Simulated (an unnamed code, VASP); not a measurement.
## Os: VASP beside the unnamed code

The input INCAR:

```
SYSTEM = Os
PREC     = Accurate       ! precision mode
ENCUT    = 520            ! plane-wave cutoff, eV
EDIFF    = 1E-6           ! SCF threshold, eV
ISMEAR   = 0              ! smearing method
SIGMA    = 0.2            ! smearing width, eV
LREAL    = .False.        ! projectors in reciprocal space
LASPH    = .True.         ! aspherical terms in the spheres
NELM     = 80             ! most SCF steps
ALGO     = Normal         ! electronic algorithm
ISIF     = 2              ! what is computed and relaxed
LWAVE    = .False.        ! write WAVECAR
LCHARG   = .True.         ! write CHGCAR
GGA      = CA             ! functional
LELF     = .True.         ! ELF
LVHAR    = .True.       
NBANDS   = 15             ! bands
```

Contents of KPOINTS:

```
Automatic mesh
0
Gamma
  13 13 8
  0 0 0
```

POSCAR

```
Os
1.0
    2.7175247593      0.0000000000      0.0000000000
   -1.3587623796      2.3534454770      0.0000000000
    0.0000000000      0.0000000000      4.2844606214
Os
2
Direct
    0.3333333333      0.6666666667      0.2500000000
    0.6666666667      0.3333333333      0.7500000000
```

Input for the unnamed code:

```yaml
crystal:
  lattice:
    - [2.7175247593, 0.0, 0.0]
    - [-1.3587623796, 2.353445477, 0.0]
    - [0.0, 0.0, 4.2844606214]
  atoms:
    - { symbol: Os, position: [0.3333333333, 0.6666666667, 0.25] }
    - { symbol: Os, position: [0.6666666667, 0.3333333333, 0.75] }
hamiltonian:
  xc: lda
  pseudopotentials:
    kind: paw
    paw:
      Os: "pseudopotentials/Os.paw"
basis:
  ecutwfc: 420
  fft_grid_basis: typed
kpoints:
  mp_grid: { grid: [13, 13, 8], shift: [0, 0, 0] }
magnetization:
  spin_polarized: false
scf:
  occupations: { method: gaussian, width: 0.2 }
  lower_state_search: "off"
output:
  stress: true
```

Alike in both runs: task single point; functional LDA; k mesh 13 × 13 × 8; occupations gaussian, width 0.2 eV; no spin polarisation.

```csv
,VASP,unnamed code
version,VASP 6.6.1,unnamed code
potentials or method,"VASP PAW LDA potentials, release 64 (Os), cutoff 520 eV","plane waves (420 eV) with PAW, scalar-relativistic"
valence electrons in the cell,16,32
```

The unnamed code gave:

- pressure (GPa): 0.0
- traceless stress, the component that is largest in VASP (GPa): -0.68

Which values does VASP return?

Pressure (GPa): 1.0; traceless stress, the component that is largest in VASP (GPa): -0.78.

LDA's correlation is that of Perdew and Zunger in VASP and of Perdew and Wang (1992) in the unnamed code. VASP's potentials hold 16 valence electrons a cell and the unnamed code's 32, so a difference there can come from the potentials and not from the codes.

Spin-orbit coupling is off throughout.

How long it took:

- unnamed code: 1.1 s of wall time on 2 threads of an Arm Neoverse V2, started by `dft run input.yaml --threads 2 --pin off --max-ram 5120MiB --backend cpu --events-out ev --progress --plain --runs-dir out`.

Each time is that of a single run on a shared host, so it is rough. A time includes anything else that the run computed. The unnamed code was a development build.
